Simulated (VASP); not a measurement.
# AlNi (Pm-3m) in VASP: single point with PBE

Aim: the single point of AlNi with PBE.

Everything below comes from runs of VASP 6.6.1. Logs are shortened: lines on timing, memory, paths and dates and some standing lists are left out, and cuts for length are marked.

### 1 The cell of the first run

The structure is cubic, space group Pm-3m (No. 221). The conventional cell has a = 2.974 Å, b = 2.974 Å, c = 2.974 Å, α = 90.00°, β = 90.00°, γ = 90.00°. Al (site symmetry m-3m) has 8 Ni at 2.58 Å and 6 Al at 2.97 Å within 3.4 Å. Within 3.4 Å of Ni (site symmetry m-3m) lie 8 Al at 2.58 Å and 6 Ni at 2.97 Å.

### 2 Single point, PBE, collinear spin, ferromagnetic start

Input file INCAR:

```
  ALGO = Normal
  EDIFF = 1E-6
  ENCUT = 600
  GGA = PE
  GGA_COMPAT = False
  ISIF = 2
  ISMEAR = -1
  ISPIN = 2
  LASPH = True
  LCHARG = False
  LMAXMIX = 4
  LORBIT = 11
  LREAL = False
  LWAVE = False
  MAGMOM = 0 1.5
  NBANDS = 18
  NELM = 200
  PREC = Accurate
  SIGMA = 0.05
```

Input file KPOINTS:

```
k-points
0
Gamma
  10 10 10
```

Input file POSCAR:

```
AlNi
1.0
    2.9739990126      0.0000000000      0.0000000000
    0.0000000000      2.9739990126      0.0000000000
    0.0000000000      0.0000000000      2.9739990126
Al Ni
1 1
Direct
    0.0000000000      0.0000000000      0.0000000000
    0.5000000000      0.5000000000      0.5000000000
```

Potentials or basis: VASP PAW PBE potentials, release 64 (Al, Ni).

Run with:

```sh
cat potpaw_PBE.64/Al/POTCAR potpaw_PBE.64/Ni/POTCAR > POTCAR
mpirun -np 1 vasp_std > vasp.out
```

OUTCAR:

```text
EDIFF = 1E-6
   ENCUT = 600
   GGA = PE
   ISIF = 2
   ISMEAR = -1
   ISPIN = 2
   LASPH = True
   LORBIT = 11
   LREAL = False
   NELM = 200
   PREC = Accurate

 ion  position               nearest neighbor table
   1  0.000  0.000  0.000-   2 2.58   2 2.58   2 2.58   2 2.58   2 2.58   2 2.58   2 2.58   2 2.58

   2  0.500  0.500  0.500-   1 2.58   1 2.58   1 2.58   1 2.58   1 2.58   1 2.58   1 2.58   1 2.58

  LATTYP: Found a simple cubic cell.
 ALAT       =     2.9739990126

  Lattice vectors:

 A1 = (   2.9739990126,   0.0000000000,   0.0000000000)
 A2 = (   0.0000000000,   2.9739990126,   0.0000000000)
 A3 = (   0.0000000000,   0.0000000000,   2.9739990126)

Analysis of symmetry for initial positions (statically):
=====================================================================
 Subroutine PRICEL returns:
 Original cell was already a primitive cell.

 Routine SETGRP: Setting up the symmetry group for a
 simple cubic supercell.

 Subroutine GETGRP returns: Found 48 space group operations
 (whereof 48 operations were pure point group operations)
 out of a pool of 48 trial point group operations.

The static configuration has the point symmetry O_h .

Analysis of symmetry for dynamics (positions and initial velocities):
=====================================================================
 Subroutine PRICEL returns:
 Original cell was already a primitive cell.

 Routine SETGRP: Setting up the symmetry group for a
 simple cubic supercell.

 Subroutine GETGRP returns: Found 48 space group operations
 (whereof 48 operations were pure point group operations)
 out of a pool of 48 trial point group operations.

The dynamic configuration has the point symmetry O_h .

Analysis of structural, dynamic, and magnetic symmetry:
=====================================================================
 Subroutine PRICEL returns:
 Original cell was already a primitive cell.

 Routine SETGRP: Setting up the symmetry group for a
 simple cubic supercell.

 Subroutine GETGRP returns: Found 48 space group operations
 (whereof 48 operations were pure point group operations)
 out of a pool of 48 trial point group operations.

The overall configuration has the point symmetry O_h .

 Subroutine INISYM returns: Found 48 space group operations
 (whereof 48 operations are pure point group operations),
 and found     1 'primitive' translations

----------------------------------------------------------------------------------------

                                     Primitive cell

  volume of cell :      26.3040

  direct lattice vectors                    reciprocal lattice vectors
     2.973999013  0.000000000  0.000000000     0.336247590  0.000000000  0.000000000
     0.000000000  2.973999013  0.000000000     0.000000000  0.336247590  0.000000000
     0.000000000  0.000000000  2.973999013     0.000000000  0.000000000  0.336247590

  length of vectors
     2.973999013  2.973999013  2.973999013     0.336247590  0.336247590  0.336247590

  position of ions in fractional coordinates (direct lattice)
     0.000000000  0.000000000  0.000000000
     0.500000000  0.500000000  0.500000000

  ion indices of the primitive-cell ions
   primitive index   ion index
                 1           1
                 2           2

----------------------------------------------------------------------------------------

 KPOINTS: k-points

Automatic generation of k-mesh.
 Grid dimensions read from file:
 generate k-points for:   10   10   10

 Generating k-lattice:

  Cartesian coordinates                     Fractional coordinates (reciprocal lattice)
     0.033624759  0.000000000  0.000000000     0.100000000  0.000000000  0.000000000
     0.000000000  0.033624759  0.000000000     0.000000000  0.100000000  0.000000000
     0.000000000  0.000000000  0.033624759     0.000000000  0.000000000  0.100000000

  Length of vectors
     0.033624759  0.033624759  0.033624759

  Shift w.r.t. Gamma in fractional coordinates (k-lattice)
     0.000000000  0.000000000  0.000000000

 Subroutine IBZKPT returns following result:
 ===========================================

 Found     56 irreducible k-points:

 Following reciprocal coordinates:
            Coordinates               Weight
  0.000000  0.000000  0.000000      1.000000
  0.100000  0.000000  0.000000      6.000000
  0.200000  0.000000  0.000000      6.000000
  0.300000  0.000000  0.000000      6.000000
  0.400000  0.000000  0.000000      6.000000
  0.500000  0.000000  0.000000      3.000000
[... 16 lines left out ...]
  0.200000  0.100000  0.100000     24.000000
  0.300000  0.100000  0.100000     24.000000
 [... further k-points ...]
   k-points           NKPTS =     56   k-points in BZ     NKDIM =     56   number of bands    NBANDS=     18
   number of dos      NEDOS =    301   number of ions     NIONS =      2
   total plane-waves  NPLWV =  13824
   dimension x,y,z NGX =    24 NGY =   24 NGZ =   24
   dimension x,y,z NGXF=    48 NGYF=   48 NGZF=   48
   ions per type =               1   1
   NGX,Y,Z   is equivalent  to a cutoff of  13.42, 13.42, 13.42 a.u.
   NGXF,Y,Z  is equivalent  to a cutoff of  26.83, 26.83, 26.83 a.u.
 SYSTEM =  unknown system
   PREC   = accura    normal or accurate (medium, high low for compatibility)
   ISTART =      0    job   : 0-new  1-cont  2-samecut
   ICHARG =      2    charge: 1-file 2-atom 10-const
   ISPIN  =      2    spin polarized calculation?
   LNONCOLLINEAR =      F non collinear calculations
   LSORBIT =      F    spin-orbit coupling
   LASPH  =      T    aspherical Exc in radial PAW
   ENCUT  =  600.0 eV  44.10 Ry    6.64 a.u.   5.94  5.94  5.94*2*pi/ulx,y,z
   NELM   =    200;   NELMIN=  2; NELMDL= -5     # of ELM steps
   EDIFF  = 0.1E-05   stopping-criterion for ELM
   LREAL  =      F    real-space projection
   EDIFFG = 0.1E-04   stopping-criterion for IOM
   NSW    =      0    number of steps for IOM
   IBRION =     -1    ionic relax: 0-MD 1-quasi-New 2-CG
   NFREE  =      0    steps in history (QN), initial steepest desc. (CG)
   ISIF   =      2    stress and relaxation
   ISYM   =      2    0-nonsym 1-usesym 2-fastsym
   POTIM  = 0.5000    time-step for ionic-motion
   TEBEG  =    0.0;   TEEND  =   0.0 temperature during run
   PSTRESS=    0.0 pullay stress
   NELECT =      13.0000    total number of electrons
   NUPDOWN=      -1.0000    fix difference up-down
   EMIN   =  10.00;   EMAX   =-10.00  energy-range for DOS
   EFERMI =   0.00;   METHOD = LEGACY
   ISMEAR =    -1;   SIGMA  =   0.05  broadening in eV -4-tet -1-fermi 0-gaus
   EFERMI_NEDOS =   21; number of points for ismear=-14 and -15
   IALGO  =     38    algorithm
   IMIX   =      4    mixing-type and parameters
     AMIX     =   0.40;   BMIX     =  1.00
     AMIX_MAG =   1.60;   BMIX_MAG =  1.00
  volume/ion in A,a.u.               =      13.15        88.75
  Fermi-wavevector in a.u.,A,eV,Ry     =   1.294340  2.445948 22.794068  1.675317
  Thomas-Fermi vector in A             =   2.425929
   LORBIT       =     11    0 simple, 1 ext, 2 COOP (PROOUT), +10 PAW based schemes
   GGA     = PE    functional components
   LHFCALC =     F    Hartree Fock is set to
   AEXX    =    0.0000 exact exchange contribution
   IVDW    =     0    specifies the selected vdW correction
   LEPSILON=     F    determine dielectric tensor
   LRPA    =     F    only Hartree local field effects (RPA)
 spin polarized calculation
  energy-cutoff  :      600.00
  volume of cell :       26.30
 maximum number of plane-waves:       912
 NGX is ok and might be reduce to    24

 number of electron      12.9999992 magnetization      -0.0304291

 number of electron      12.9999992 magnetization       0.0000177

 Free energy of the ion-electron system (eV)
  ---------------------------------------------------
  ext. energy  EPLUGINS =         0.00000000
  ---------------------------------------------------
  free energy    TOTEN  =       -10.46760985 eV

  energy without entropy =      -10.46098587  energy(sigma->0) =      -10.46429786

 E-fermi :   8.8387     XC(G=0): -11.5986

 val. band max:        8.7392356357   @ k =   0.5000   0.4000   0.3000
 cond. band min:       8.8411770451   @ k =   0.4000   0.4000   0.2000
 fundamental gap:      0.1019414094
 Fermi energy:         8.8387106318

 spin component 1

 k-point     1 :       0.0000    0.0000    0.0000
  band No.  band energies     occupation
      1      -1.6414      1.00000
      2       6.0233      1.00000
      3       6.0233      1.00000
      4       7.4650      1.00000
      5       7.4650      1.00000
      6       7.4650      1.00000
[... 10 lines left out ...]
     17      31.2022      0.00000
     18      31.2022      0.00000
[... 463 lines left out ...]
 k-point    24 :       0.3000    0.1000    0.1000
  band No.  band energies     occupation
      1       0.2053      1.00000
      2       5.3689      1.00000
      3       6.2943      1.00000
      4       6.9478      1.00000
      5       7.0162      1.00000
      6       7.3909      1.00000
[... 10 lines left out ...]
     17      28.5370      0.00000
     18      32.5814      0.00000

 [... further k-points ...]

 spin component 2

 k-point     1 :       0.0000    0.0000    0.0000
  band No.  band energies     occupation
      1      -1.6414      1.00000
      2       6.0234      1.00000
      3       6.0234      1.00000
      4       7.4651      1.00000
      5       7.4651      1.00000
      6       7.4651      1.00000
[... 10 lines left out ...]
     17      31.2021      0.00000
     18      31.2025      0.00000
[... 463 lines left out ...]
 k-point    24 :       0.3000    0.1000    0.1000
  band No.  band energies     occupation
      1       0.2053      1.00000
      2       5.3690      1.00000
      3       6.2944      1.00000
      4       6.9479      1.00000
      5       7.0163      1.00000
      6       7.3910      1.00000
[... 10 lines left out ...]
     17      28.5371      0.00000
     18      32.5815      0.00000

 [... further k-points ...]

------------------------ aborting loop because EDIFF is reached ----------------------------------------

  FORCE on cell =-STRESS in cart. coord.  units (eV):
  Direction    XX          YY          ZZ          XY          YZ          ZX
  --------------------------------------------------------------------------------------
  -------------------------------------------------------------------------------------
  Total       -1.8158933     -1.8158933     -1.8158933      0.0000000     -0.0000000      0.0000000
  in kB     -110.6059367   -110.6059367   -110.6059367      0.0000000     -0.0000000      0.0000000
  external PRESSURE =    -110.6059367 kB  Pullay stress =       0.0000000 kB

 VOLUME and BASIS-vectors are now :
 -----------------------------------------------------------------------------
  energy-cutoff  :      600.00
  volume of cell :       26.30
      direct lattice vectors                 reciprocal lattice vectors
     2.973999013  0.000000000  0.000000000     0.336247590  0.000000000  0.000000000
     0.000000000  2.973999013  0.000000000     0.000000000  0.336247590  0.000000000
     0.000000000  0.000000000  2.973999013     0.000000000  0.000000000  0.336247590

 POSITION                                       TOTAL-FORCE (eV/Angst)
 -----------------------------------------------------------------------------------
      0.00000      0.00000      0.00000         0.000000      0.000000      0.000000
      1.48700      1.48700      1.48700         0.000000      0.000000      0.000000
 -----------------------------------------------------------------------------------
    total drift:                                0.000000      0.000000     -0.000000

  FREE ENERGIE OF THE ION-ELECTRON SYSTEM (eV)
  ---------------------------------------------------
  free  energy   TOTEN  =       -10.4676098521 eV

  energy  without entropy=      -10.4609858661  energy(sigma->0) =      -10.46429786

 total charge

# of ion       s       p       d       tot
------------------------------------------
    1        0.377   0.374   0.000   0.751
    2        0.438   0.439   8.436   9.313
--------------------------------------------------
tot          0.816   0.812   8.436  10.064

 magnetization (x)

# of ion       s       p       d       tot
------------------------------------------
    1       -0.000   0.000   0.000  -0.000
    2        0.000   0.000   0.000   0.000
--------------------------------------------------
tot         -0.000   0.000   0.000   0.000
```

Wall time 23 s (1 thread of Intel Xeon (Emerald Rapids), shared host); peak memory 0.18 GiB.

Results:

```
Free energy                                           : -10.4676 eV
Pressure                                              : -11.1 GPa
Net moment                                            : 0.00 μB per cell
Valence electrons inside the program's atomic spheres : Al 0.75; Ni 9.31
```

Levels at points of the mesh, in eV from the Fermi level:
Spin up:
| k point | band 4 | band 5 | band 6 | band 7 | band 8 | band 9 |
| --- | --- | --- | --- | --- | --- | --- |
| (0.00, 0.00, 0.00) | -1.37 | -1.37 | -1.37 | 5.09 | 5.09 | 5.09 |
| (0.50, 0.00, 0.00) | -1.99 | -1.99 | -1.30 | -0.61 | 8.14 | 9.54 |
| (0.50, 0.50, 0.00) | -2.64 | -1.83 | -1.83 | -0.92 | 1.30 | 2.02 |
| (0.50, 0.50, 0.50) | -0.89 | -0.89 | 2.07 | 2.07 | 2.07 | 2.86 |
Spin down:
| k point | band 2 | band 3 | band 4 | band 5 | band 6 | band 7 | band 8 | band 9 | band 10 | band 11 |
| --- | --- | --- | --- | --- | --- | --- | --- | --- | --- | --- |
| (0.00, 0.00, 0.00) | -2.82 | -2.82 | -1.37 | -1.37 | -1.37 | 5.09 | 5.09 | 5.09 | 7.80 | 7.80 |
| (0.50, 0.00, 0.00) | -6.28 | -2.41 | -1.99 | -1.99 | -1.30 | -0.61 | 8.14 | 9.54 | 9.54 | 9.96 |
| (0.50, 0.50, 0.00) | -2.98 | -2.64 | -2.64 | -1.83 | -1.83 | -0.92 | 1.30 | 2.02 | 11.23 | 14.38 |
| (0.50, 0.50, 0.50) | -3.66 | -3.66 | -0.89 | -0.89 | 2.07 | 2.07 | 2.07 | 2.86 | 4.03 | 4.03 |

Caveat: the cell stands under tension; the moments typed at the start vanished in this run.
